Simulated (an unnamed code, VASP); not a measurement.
**One calculation of MgTe, two programs**

```xyz
2
Lattice="0.0000 3.2320 3.2320 3.2320 0.0000 3.2320 3.2320 3.2320 0.0000" Properties=species:S:1:pos:R:3 pbc="T T T"
Te    1.6160    1.6160    1.6160
Mg    0.0000    0.0000    0.0000
```

Alike in both runs: functional PBEsol; k mesh 8 × 8 × 8; no spin polarisation.

|  | VASP | unnamed code |
| --- | --- | --- |
| version | VASP 6.6.1 | unnamed code |
| potentials or method | VASP PAW PBE potentials, release 64 (Te, Mg) | unnamed-code PAW |
| plane-wave cutoff (eV) | 600 | 420 |
| occupations | gaussian, width 0.01 eV | fixed |
| valence electrons in the cell | 8 | 26 |
| task | single point | band structure |

|  | VASP | unnamed code | unnamed code less VASP |
| --- | --- | --- | --- |
| gap on the k mesh at the Fermi level (eV) | 2.30 | 2.30 | -0.002 |
| least direct gap on the mesh (eV) | 2.30 | 2.30 | -0.002 |
| pressure (GPa) | -0.4 | -0.4 | -0.03 |

VASP's potentials were made for PBE, not for PBEsol. VASP's potentials hold 8 valence electrons a cell and the unnamed code's 26, so a difference there can come from the potentials and not from the codes.

Neither program's run includes spin-orbit coupling.

How long it took:

|  | VASP | unnamed code |
| --- | --- | --- |
| wall time | not given | 1.4 s |
| run on | 1 core | 2 threads |
| processor | Intel Xeon 6975P-C (Granite Rapids) | AMD EPYC 7R13 (Zen 3) |
| launch command | `mpirun -np 1 vasp_std > vasp.out` | `dft run input.yaml --threads 2 --pin off --max-ram 29491MiB --backend cpu --events-out ev --progress --plain --runs-dir out` |

Each time is that of a single run on a shared host, so it is rough. A run may also have computed things that aren't shown. The unnamed code was a development build. These times show the scale of the cost.
